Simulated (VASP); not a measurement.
# Hf4Si3O16 (a cell with a defect) in VASP: further runs

Runs on Hf4Si3O16 (a cell with a defect). Level: PBE. Tasks: single point.

Everything below comes from runs of VASP 6.6.1. Logs are shortened: lines on timing, memory, paths and dates and some standing lists are left out, and cuts for length are marked.

## (1) The cell of the first run

The cell holds a defect, 23 atoms: a = 6.647 Å, b = 6.647 Å, c = 6.015 Å, α = 90.00°, β = 90.00°, γ = 90.00°.

## (2) Single point, PBE

Input file INCAR:

```
SYSTEM = Hf4Si3O16
PREC = Accurate ; ENCUT = 520
EDIFF = 1E-6 ; ISMEAR = 0
SIGMA = 0.01 ; LREAL = .False.
LASPH = .True. ; NELM = 120
ALGO = Normal ; ISIF = 2
LWAVE = .False. ; LCHARG = .False.
GGA = PE ; NBANDS = 91
NELECT = 152.0 ; GGA_COMPAT = .False.
```

Input file KPOINTS:

```
Automatic mesh
0
Gamma
  1 1 1
  0.25 0.25 0.25
```

Input file POSCAR:

```
Hf4Si3O16
1.0
    6.6465279200      0.0000000000      0.0000000000
    0.0000000000      6.6465279200      0.0000000000
    0.0000000000      0.0000000000      6.0147349600
Hf Si O
4 3 16
Direct
   -0.0004521073      0.0004521073      0.0000000000
    0.5000381293      0.4999618707      0.5000000000
    0.0002613800      0.4999467862      0.2966558810
    0.5000532138     -0.0002613800      0.7033441190
    0.0001291669      0.5003030918      0.7841234566
    0.4996969082     -0.0001291669      0.2158765434
    0.0000360955     -0.0000360955      0.5000000000
    0.0001645940      0.8202865281      0.3238685732
    0.5019729643      0.2922280600      0.7718110351
    0.1795409570      0.4993294577      0.6067442164
    0.6934136926      0.0000909644      0.0555288801
    0.3069320871     -0.0002469951      0.0543936562
    0.8205799306      0.5017348224      0.6065764843
    0.0004355503      0.1799055108      0.3240967012
    0.4990999583      0.7085741724      0.7728231886
    0.2914258276      0.5009000417      0.2271768114
    0.8200944892     -0.0004355503      0.6759032988
    0.0002469951      0.6930679129      0.9456063438
    0.4982651776      0.1794200694      0.3934235157
   -0.0000909644      0.3065863074      0.9444711199
    0.5006705423      0.8204590430      0.3932557836
    0.1797134719     -0.0001645940      0.6761314268
    0.7077719400      0.4980270357      0.2281889649
```

Potentials or basis: VASP PAW PBE potentials, release 64 (Hf_pv, Si, O).

Launch:

```bash
$ cat potpaw_PBE.64/Hf_pv/POTCAR potpaw_PBE.64/Si/POTCAR potpaw_PBE.64/O/POTCAR > POTCAR
$ mpirun -np 1 vasp_std > vasp.out
```

OUTCAR:

```text
SYSTEM = Hf4Si3O16
   PREC = Accurate
   ENCUT = 520
   EDIFF = 1E-6
   ISMEAR = 0
   LREAL = .False.
   LASPH = .True.
   NELM = 120
   ISIF = 2
   GGA = PE
   NELECT = 152.0

 ion  position               nearest neighbor table
   1  1.000  0.000  0.000-  11 2.06  20 2.06  18 2.07  12 2.07  14 2.29  17 2.29   8 2.29  22 2.29
                             7 3.01   7 3.01   3 3.77   4 3.77   4 3.77   3 3.77
   2  0.500  0.500  0.500-   9 2.14  23 2.14  16 2.15  15 2.15  21 2.22  10 2.22  13 2.22  19 2.22
                             3 3.54   4 3.54   3 3.54   4 3.54
   3  0.000  0.500  0.297-  16 1.98  23 1.99  14 2.13   8 2.14  10 2.21  13 2.21  18 2.47  20 2.48
                             5 2.93   5 3.08   2 3.54   2 3.54   1 3.77   1 3.77
   4  0.500  1.000  0.703-  15 1.98   9 1.99  17 2.13  22 2.14  21 2.21  19 2.21  12 2.47  11 2.48
                             6 2.93   6 3.08   2 3.54   2 3.54   1 3.77   1 3.77
   5  0.000  0.500  0.784-  10 1.60  13 1.60  18 1.61  20 1.61   3 2.93   3 3.08
   6  0.500  1.000  0.216-  21 1.60  19 1.60  12 1.61  11 1.61   4 2.93   4 3.08
   7  0.000  1.000  0.500-   8 1.60  22 1.60  17 1.60  14 1.60   1 3.01   1 3.01
   8  0.000  0.820  0.324-   7 1.60   3 2.14   1 2.29
   9  0.502  0.292  0.772-   4 1.99   2 2.14
  10  0.180  0.499  0.607-   5 1.60   3 2.21   2 2.22
  11  0.693  0.000  0.056-   6 1.61   1 2.06   4 2.48
  12  0.307  1.000  0.054-   6 1.61   1 2.07   4 2.47
  13  0.821  0.502  0.607-   5 1.60   3 2.21   2 2.22
  14  0.000  0.180  0.324-   7 1.60   3 2.13   1 2.29
  15  0.499  0.709  0.773-   4 1.98   2 2.15
  16  0.291  0.501  0.227-   3 1.98   2 2.15
  17  0.820  1.000  0.676-   7 1.60   4 2.13   1 2.29
  18  0.000  0.693  0.946-   5 1.61   1 2.07   3 2.47
  19  0.498  0.179  0.393-   6 1.60   4 2.21   2 2.22
  20  1.000  0.307  0.944-   5 1.61   1 2.06   3 2.48
  21  0.501  0.820  0.393-   6 1.60   4 2.21   2 2.22
  22  0.180  1.000  0.676-   7 1.60   4 2.14   1 2.29
  23  0.708  0.498  0.228-   3 1.99   2 2.14

  LATTYP: Found a simple tetragonal cell.
 ALAT       =     6.6465279200
 C/A-ratio  =     0.9049439094

  Lattice vectors:

 A1 = (   6.6465279200,   0.0000000000,   0.0000000000)
 A2 = (   0.0000000000,   6.6465279200,   0.0000000000)
 A3 = (   0.0000000000,   0.0000000000,   6.0147349600)

Analysis of symmetry for initial positions (statically):
=====================================================================
 Subroutine PRICEL returns:
 Original cell was already a primitive cell.

 Routine SETGRP: Setting up the symmetry group for a
 simple tetragonal supercell.

 Subroutine GETGRP returns: Found  2 space group operations
 (whereof  2 operations were pure point group operations)
 out of a pool of 16 trial point group operations.

The static configuration has the point symmetry C_2 .

[... 143 lines left out ...]
   NELECT =     152.0000    total number of electrons
   NUPDOWN=      -1.0000    fix difference up-down
   EMIN   =  10.00;   EMAX   =-10.00  energy-range for DOS
   EFERMI =   0.00;   METHOD = LEGACY
   ISMEAR =     0;   SIGMA  =   0.01  broadening in eV -4-tet -1-fermi 0-gaus
   EFERMI_NEDOS =   21; number of points for ismear=-14 and -15
   IALGO  =     38    algorithm
   IMIX   =      4    mixing-type and parameters
     AMIX     =   0.40;   BMIX     =  1.00
     AMIX_MAG =   1.60;   BMIX_MAG =  1.00
  volume/ion in A,a.u.               =      11.55        77.96
  Fermi-wavevector in a.u.,A,eV,Ry     =   1.359004  2.568145 25.128478  1.846891
  Thomas-Fermi vector in A             =   2.485789
   LORBIT       =      0    0 simple, 1 ext, 2 COOP (PROOUT), +10 PAW based schemes
   GGA     = PE    functional components
   LHFCALC =     F    Hartree Fock is set to
   AEXX    =    0.0000 exact exchange contribution
   IVDW    =     0    specifies the selected vdW correction
   LEPSILON=     F    determine dielectric tensor
   LRPA    =     F    only Hartree local field effects (RPA)
 non-spin polarized calculation
 Gauss-broadening in eV      SIGMA  =   0.01
  energy-cutoff  :      520.00
  volume of cell :      265.71
 maximum number of plane-waves:      7149
 NGX is ok and might be reduce to    50
   NGX = 25   NGY = 25   NGZ = 23

 number of electron     151.9999935 magnetization

 Free energy of the ion-electron system (eV)
  ---------------------------------------------------
  ext. energy  EPLUGINS =         0.00000000
  ---------------------------------------------------
  free energy    TOTEN  =      -184.57582583 eV

  energy without entropy =     -184.57582583  energy(sigma->0) =     -184.57582583

 E-fermi :   4.0453     XC(G=0): -10.8207

 val. band max:        3.9789462375   @ k =  -0.2500   0.2500   0.2500
 cond. band min:       7.2826204526   @ k =   0.2500   0.2500   0.2500
 fundamental gap:      3.3036742151
 Fermi energy:         4.0452585728

 k-point     1 :       0.2500    0.2500    0.2500
  band No.  band energies     occupation
      1     -28.1677      2.00000
      2     -28.0919      2.00000
      3     -28.0909      2.00000
      4     -26.6151      2.00000
      5     -26.6121      2.00000
      6     -26.5938      2.00000
[... 262 lines left out ...]
     87       9.5744      0.00000
     88       9.8416      0.00000
 [bands above 88 left out]

------------------------ aborting loop because EDIFF is reached ----------------------------------------

  FORCE on cell =-STRESS in cart. coord.  units (eV):
  Direction    XX          YY          ZZ          XY          YZ          ZX
  --------------------------------------------------------------------------------------
  -------------------------------------------------------------------------------------
  Total       43.9930512     43.9930512     51.0719814     -0.0163857      0.0211803      0.0211801
  in kB      265.2702247    265.2702247    307.9549064     -0.0988030      0.1277131      0.1277121
  external PRESSURE =     279.4984519 kB  Pullay stress =       0.0000000 kB

 VOLUME and BASIS-vectors are now :
 -----------------------------------------------------------------------------
  energy-cutoff  :      520.00
  volume of cell :      265.71
      direct lattice vectors                 reciprocal lattice vectors
     6.646527920  0.000000000  0.000000000     0.150454495  0.000000000  0.000000000
     0.000000000  6.646527920  0.000000000     0.000000000  0.150454495  0.000000000
     0.000000000  0.000000000  6.014734960     0.000000000  0.000000000  0.166258365

 POSITION                                       TOTAL-FORCE (eV/Angst)
 -----------------------------------------------------------------------------------
      6.64352      0.00300      0.00000         0.063465     -0.063465      0.000000
      3.32352      3.32301      3.00737         0.022840     -0.022840      0.000000
      0.00174      3.32291      1.78431        -0.061759      0.036079      0.023325
      3.32362      6.64479      4.23043        -0.036079      0.061759     -0.023325
      0.00086      3.32528      4.71629        -0.044374     -0.002109      0.058456
      3.32125      6.64567      1.29844         0.002109      0.044374     -0.058456
[... 15 lines left out ...]
      1.19447      6.64543      4.06675         0.135249      0.011464      0.110363
      4.70423      3.31015      1.37250         0.089514      0.027932      0.108236
 -----------------------------------------------------------------------------------
    total drift:                                0.000000     -0.000000     -0.000000

  FREE ENERGIE OF THE ION-ELECTRON SYSTEM (eV)
  ---------------------------------------------------
  free  energy   TOTEN  =      -184.5758258319 eV

  energy  without entropy=     -184.5758258319  energy(sigma->0) =     -184.57582583
```

OSZICAR:

```text
N       E                     dE             d eps       ncg     rms          rms(c)
DAV:   1     0.107020129547E+04    0.10702E+04   -0.85586E+04   546   0.163E+03
DAV:   2    -0.154408361017E+03   -0.12246E+04   -0.11969E+04   691   0.410E+02
DAV:   3    -0.223177759250E+03   -0.68769E+02   -0.68492E+02   620   0.959E+01
DAV:   4    -0.224360997019E+03   -0.11832E+01   -0.11800E+01   668   0.132E+01
DAV:   5    -0.224386918985E+03   -0.25922E-01   -0.25890E-01   636   0.183E+00    0.115E+02
DAV:   6    -0.184791079703E+03    0.39596E+02   -0.20385E+02   612   0.453E+01    0.974E+01
DAV:   7    -0.184671375991E+03    0.11970E+00   -0.10660E+01   660   0.117E+01    0.614E+01
DAV:   8    -0.184616339603E+03    0.55036E-01   -0.11619E+00   660   0.523E+00    0.110E+01
DAV:   9    -0.184574164899E+03    0.42175E-01   -0.24519E-01   636   0.201E+00    0.306E+00
DAV:  10    -0.184574383680E+03   -0.21878E-03   -0.40070E-02   660   0.743E-01    0.133E+00
DAV:  11    -0.184575326386E+03   -0.94271E-03   -0.63007E-03   636   0.380E-01    0.105E+00
DAV:  12    -0.184575843895E+03   -0.51751E-03   -0.25024E-03   612   0.186E-01    0.207E-01
DAV:  13    -0.184575805907E+03    0.37988E-04   -0.45360E-04   660   0.955E-02    0.124E-01
DAV:  14    -0.184575828892E+03   -0.22986E-04   -0.15099E-04   612   0.452E-02    0.356E-02
DAV:  15    -0.184575825972E+03    0.29203E-05   -0.27739E-05   636   0.189E-02    0.260E-02
DAV:  16    -0.184575825832E+03    0.13993E-06   -0.85170E-06   612   0.113E-02
   1 F= -.18457583E+03 E0= -.18457583E+03  d E =-.225509E-21
```

Run time: 3.3 min. Hardware: 1 thread of Intel Xeon (Emerald Rapids), shared host; peak memory 0.36 GiB.

What came out:

```yaml
Free_energy: -184.5758 eV
Largest_force: 0.229 eV/Å
```

Forces in eV/Å, atoms in the order of the input:
```
Hf   0.063 -0.063  0.000
Hf   0.023 -0.023  0.000
Hf  -0.062  0.036  0.023
Hf  -0.036  0.062 -0.023
Si  -0.044 -0.002  0.058
Si   0.002  0.044 -0.058
Si   0.008 -0.008  0.000
O   -0.011 -0.135 -0.110
O   -0.028 -0.090 -0.108
O    0.143 -0.003 -0.180
O    0.143  0.007 -0.084
O   -0.180  0.013 -0.078
O   -0.080  0.006 -0.127
O   -0.007  0.130 -0.113
O    0.019  0.024 -0.141
O   -0.024 -0.019  0.141
O   -0.130  0.007  0.113
O   -0.013  0.180  0.078
O   -0.006  0.080  0.127
O   -0.007 -0.143  0.084
O    0.003 -0.143  0.180
O    0.135  0.011  0.110
O    0.090  0.028  0.108
```

Caveat: the cell carries a net charge on a neutralising background, which shifts energy and pressure; the cell is charged against a uniform background, so pressure and absolute levels hang on convention; spin-orbit coupling is left out, which moves the levels of the heavy elements.

## (3) Single point, PBE

Input file INCAR:

```
PREC     = Accurate       # precision mode
ENCUT    = 520            # plane-wave cutoff, eV
EDIFF    = 1E-6           # SCF threshold, eV
ISMEAR   = -1             # smearing method
SIGMA    = 0.01           # smearing width, eV
LREAL    = False          # projectors in reciprocal space
LASPH    = True           # aspherical terms in the spheres
NELM     = 120            # most SCF steps
ALGO     = Normal         # electronic algorithm
ISIF     = 2              # what is computed and relaxed
LWAVE    = False          # write WAVECAR
LCHARG   = False          # write CHGCAR
GGA      = PE             # functional
NELECT   = 152.0        
NBANDS   = 91             # bands
GGA_COMPAT= False
```

KPOINTS is that of step 2.

POSCAR, as its differences from that of step 2:

```diff
@@ -2,5 +2,5 @@
 1.0
-    6.6465279200      0.0000000000      0.0000000000
-    0.0000000000      6.6465279200      0.0000000000
-    0.0000000000      0.0000000000      6.0147349600
+    6.6465279248      0.0000000000      0.0000000000
+    0.0000000000      6.6465279248      0.0000000000
+    0.0000000000      0.0000000000      6.0147349639
 Hf Si O
```

Potentials or basis: VASP PAW PBE potentials, release 64 (Hf_pv, Si, O).

Launch:

```bash
$ cat potpaw_PBE.64/Hf_pv/POTCAR potpaw_PBE.64/Si/POTCAR potpaw_PBE.64/O/POTCAR > POTCAR
$ mpirun -np 1 vasp_std > vasp.out
```

OUTCAR:

```text
PREC = Accurate
   ENCUT = 520
   EDIFF = 1E-6
   ISMEAR = -1
   LREAL = False
   LASPH = True
   NELM = 120
   ISIF = 2
   GGA = PE
   NELECT = 152.0

 ion  position               nearest neighbor table
   1  1.000  0.000  0.000-  11 2.06  20 2.06  18 2.07  12 2.07  14 2.29  17 2.29   8 2.29  22 2.29
                             7 3.01   7 3.01   3 3.77   4 3.77   4 3.77   3 3.77
   2  0.500  0.500  0.500-   9 2.14  23 2.14  16 2.15  15 2.15  21 2.22  10 2.22  13 2.22  19 2.22
                             3 3.54   4 3.54   3 3.54   4 3.54
   3  0.000  0.500  0.297-  16 1.98  23 1.99  14 2.13   8 2.14  10 2.21  13 2.21  18 2.47  20 2.48
                             5 2.93   5 3.08   2 3.54   2 3.54   1 3.77   1 3.77
   4  0.500  1.000  0.703-  15 1.98   9 1.99  17 2.13  22 2.14  21 2.21  19 2.21  12 2.47  11 2.48
                             6 2.93   6 3.08   2 3.54   2 3.54   1 3.77   1 3.77
   5  0.000  0.500  0.784-  10 1.60  13 1.60  18 1.61  20 1.61   3 2.93   3 3.08
   6  0.500  1.000  0.216-  21 1.60  19 1.60  12 1.61  11 1.61   4 2.93   4 3.08
   7  0.000  1.000  0.500-   8 1.60  22 1.60  17 1.60  14 1.60   1 3.01   1 3.01
   8  0.000  0.820  0.324-   7 1.60   3 2.14   1 2.29
   9  0.502  0.292  0.772-   4 1.99   2 2.14
  10  0.180  0.499  0.607-   5 1.60   3 2.21   2 2.22
  11  0.693  0.000  0.056-   6 1.61   1 2.06   4 2.48
  12  0.307  1.000  0.054-   6 1.61   1 2.07   4 2.47
  13  0.821  0.502  0.607-   5 1.60   3 2.21   2 2.22
[... 493 lines left out ...]
     88       9.8416      0.00000
 [bands above 88 left out]

------------------------ aborting loop because EDIFF is reached ----------------------------------------

  FORCE on cell =-STRESS in cart. coord.  units (eV):
  Direction    XX          YY          ZZ          XY          YZ          ZX
  --------------------------------------------------------------------------------------
  -------------------------------------------------------------------------------------
  Total       43.9930503     43.9930503     51.0719805     -0.0163857      0.0211802      0.0211802
  in kB      265.2702186    265.2702186    307.9549002     -0.0988031      0.1277129      0.1277125
  external PRESSURE =     279.4984458 kB  Pullay stress =       0.0000000 kB

 VOLUME and BASIS-vectors are now :
 -----------------------------------------------------------------------------
  energy-cutoff  :      520.00
  volume of cell :      265.71
      direct lattice vectors                 reciprocal lattice vectors
     6.646527925  0.000000000  0.000000000     0.150454495  0.000000000  0.000000000
     0.000000000  6.646527925  0.000000000     0.000000000  0.150454495  0.000000000
     0.000000000  0.000000000  6.014734964     0.000000000  0.000000000  0.166258365

 POSITION                                       TOTAL-FORCE (eV/Angst)
 -----------------------------------------------------------------------------------
      6.64352      0.00300      0.00000         0.063465     -0.063465      0.000000
      3.32352      3.32301      3.00737         0.022840     -0.022840      0.000000
      0.00174      3.32291      1.78431        -0.061759      0.036079      0.023325
      3.32362      6.64479      4.23043        -0.036079      0.061759     -0.023325
      0.00086      3.32528      4.71629        -0.044374     -0.002109      0.058456
      3.32125      6.64567      1.29844         0.002109      0.044374     -0.058456
[... 15 lines left out ...]
      1.19447      6.64543      4.06675         0.135249      0.011464      0.110363
      4.70423      3.31015      1.37250         0.089514      0.027932      0.108236
 -----------------------------------------------------------------------------------
    total drift:                                0.000000     -0.000000     -0.000000

  FREE ENERGIE OF THE ION-ELECTRON SYSTEM (eV)
  ---------------------------------------------------
  free  energy   TOTEN  =      -184.5758259331 eV

  energy  without entropy=     -184.5758259331  energy(sigma->0) =     -184.57582593
```

OSZICAR:

```text
N       E                     dE             d eps       ncg     rms          rms(c)
DAV:   1     0.107019571763E+04    0.10702E+04   -0.85586E+04   546   0.163E+03
DAV:   2    -0.154408361095E+03   -0.12246E+04   -0.11972E+04   691   0.410E+02
DAV:   3    -0.223177759351E+03   -0.68769E+02   -0.68492E+02   620   0.959E+01
DAV:   4    -0.224360997122E+03   -0.11832E+01   -0.11800E+01   668   0.132E+01
DAV:   5    -0.224386919088E+03   -0.25922E-01   -0.25890E-01   636   0.183E+00    0.115E+02
DAV:   6    -0.184791079804E+03    0.39596E+02   -0.20385E+02   612   0.453E+01    0.974E+01
DAV:   7    -0.184671376094E+03    0.11970E+00   -0.10660E+01   660   0.117E+01    0.614E+01
DAV:   8    -0.184616339705E+03    0.55036E-01   -0.11619E+00   660   0.523E+00    0.110E+01
DAV:   9    -0.184574165001E+03    0.42175E-01   -0.24519E-01   636   0.201E+00    0.306E+00
DAV:  10    -0.184574383782E+03   -0.21878E-03   -0.40070E-02   660   0.743E-01    0.133E+00
DAV:  11    -0.184575326488E+03   -0.94271E-03   -0.63007E-03   636   0.380E-01    0.105E+00
DAV:  12    -0.184575843996E+03   -0.51751E-03   -0.25024E-03   612   0.186E-01    0.207E-01
DAV:  13    -0.184575806008E+03    0.37989E-04   -0.45360E-04   660   0.955E-02    0.124E-01
DAV:  14    -0.184575828994E+03   -0.22986E-04   -0.15099E-04   612   0.452E-02    0.356E-02
DAV:  15    -0.184575826074E+03    0.29201E-05   -0.27739E-05   636   0.189E-02    0.260E-02
DAV:  16    -0.184575825933E+03    0.14075E-06   -0.85170E-06   612   0.113E-02
   1 F= -.18457583E+03 E0= -.18457583E+03  d E =-.663737E-13
```

Wall time 2 min (1 thread of Intel Xeon (Emerald Rapids), shared host); peak memory 0.36 GiB.

What came out:

```
Free energy   : -184.5758 eV
Largest force : 0.229 eV/Å
```

Forces in eV/Å, atoms in the order of the input:
```
Hf   0.063 -0.063  0.000
Hf   0.023 -0.023  0.000
Hf  -0.062  0.036  0.023
Hf  -0.036  0.062 -0.023
Si  -0.044 -0.002  0.058
Si   0.002  0.044 -0.058
Si   0.008 -0.008  0.000
O   -0.011 -0.135 -0.110
O   -0.028 -0.090 -0.108
O    0.143 -0.003 -0.180
O    0.143  0.007 -0.084
O   -0.180  0.013 -0.078
O   -0.080  0.006 -0.127
O   -0.007  0.130 -0.113
O    0.019  0.024 -0.141
O   -0.024 -0.019  0.141
O   -0.130  0.007  0.113
O   -0.013  0.180  0.078
O   -0.006  0.080  0.127
O   -0.007 -0.143  0.084
O    0.003 -0.143  0.180
O    0.135  0.011  0.110
O    0.090  0.028  0.108
```

Caveat: the cell carries a net charge on a neutralising background, which shifts energy and pressure; the cell is charged against a uniform background, so pressure and absolute levels hang on convention; spin-orbit coupling is left out, which moves the levels of the heavy elements.

(Part 1 of 2 ends here.)
